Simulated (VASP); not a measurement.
**SiO2: single point with PBE**

SiO2:

```
Si O
1.0
     7.33747    0.00000    0.00000
     0.00000    7.33747    0.00000
     0.00000    0.00000    8.47387
Si O
12 24
Direct
  0.43640 0.43640 0.00000
  0.06360 0.93640 0.25000
  0.56360 0.56360 0.50000
  0.93640 0.06360 0.75000
  0.37075 0.16000 0.24111
  0.34000 0.87075 0.49111
  0.62925 0.84000 0.74111
  0.66000 0.12925 0.99111
  0.87075 0.34000 0.50889
  0.84000 0.62925 0.25889
  0.12925 0.66000 0.00889
  0.16000 0.37075 0.75889
  0.36699 0.36897 0.17653
  0.13103 0.86699 0.42653
  0.63301 0.63103 0.67653
  0.86897 0.13301 0.92653
  0.86699 0.13103 0.57347
  0.63103 0.63301 0.32347
  0.13301 0.86897 0.07347
  0.36897 0.36699 0.82347
  0.14319 0.14125 0.23343
  0.35875 0.64319 0.48343
  0.85681 0.85875 0.73343
  0.64125 0.35681 0.98343
  0.64319 0.35875 0.51657
  0.85875 0.85681 0.26657
  0.35681 0.64125 0.01657
  0.14125 0.14319 0.76657
  0.41712 0.05614 0.40517
  0.44386 0.91712 0.65517
  0.58288 0.94386 0.90517
  0.55614 0.08288 0.15517
  0.91712 0.44386 0.34483
  0.94386 0.58288 0.09483
  0.08288 0.55614 0.84483
  0.05614 0.41712 0.59483
```

```yaml
Program: VASP 6.6.1
Task: single point
Functional: PBE
Potentials_or_basis: VASP PAW PBE potentials, release 64 (Si, O)
Cutoff: 520 eV
k_mesh: 3 × 3 × 3
Occupations: fermi-dirac, width 0.02 eV
Spin: no spin polarisation
Dipole_correction: no
Further_INCAR_settings: LREAL = Auto; ALGO = Normal; EDIFF = 1e-06; NBANDS = 120
```

The pressure is 8.4 GPa. The largest force is 0.034 eV/Å and the band gap on the k mesh is 4.19 eV (least direct gap 4.22 eV).

Forces in eV/Å, atoms in the order of the input:
```
Si   0.021  0.021  0.000
Si  -0.021  0.021  0.000
Si  -0.021 -0.021  0.000
Si   0.021 -0.021  0.000
Si   0.002 -0.002  0.018
Si   0.002  0.002  0.018
Si  -0.002  0.002  0.018
Si  -0.002 -0.002  0.018
Si   0.002  0.002 -0.018
Si   0.002 -0.002 -0.018
Si  -0.002 -0.002 -0.018
Si  -0.002  0.002 -0.018
O   -0.001  0.034  0.001
O   -0.034 -0.001  0.001
O    0.001 -0.034  0.001
O    0.034  0.001  0.001
O   -0.001 -0.034 -0.001
O   -0.034  0.001 -0.001
O    0.001  0.034 -0.001
O    0.034 -0.001 -0.001
O   -0.006  0.034 -0.001
O   -0.034 -0.006 -0.001
O    0.006 -0.034 -0.001
O    0.034  0.006 -0.001
O   -0.006 -0.034  0.001
O   -0.034  0.006  0.001
O    0.006  0.034  0.001
O    0.034 -0.006  0.001
O   -0.002 -0.004  0.012
O    0.004 -0.002  0.012
O    0.002  0.004  0.012
O   -0.004  0.002  0.012
O   -0.002  0.004 -0.012
O    0.004  0.002 -0.012
O    0.002 -0.004 -0.012
O   -0.004 -0.002 -0.012
```

Stress tensor (GPa, compression positive):
```
8.73 0.00 0.00
0.00 8.73 0.00
0.00 0.00 7.75
```

Levels at points of the mesh, in eV from the valence-band top:
```csv
k point,band 93,band 94,band 95,band 96,band 97,band 98,band 99,band 100
"(0.00, 0.00, 0.00)",-0.19,-0.05,-0.03,-0.03,4.19,6.04,6.19,6.19
```

Run time: 3.7 min on 1 thread of AMD EPYC 9R45 96-Core Processor (Zen 5), with other jobs on the host, peak memory 0.52 GiB.

Caveat: the cell stands under pressure. A k mesh can miss the band edges.
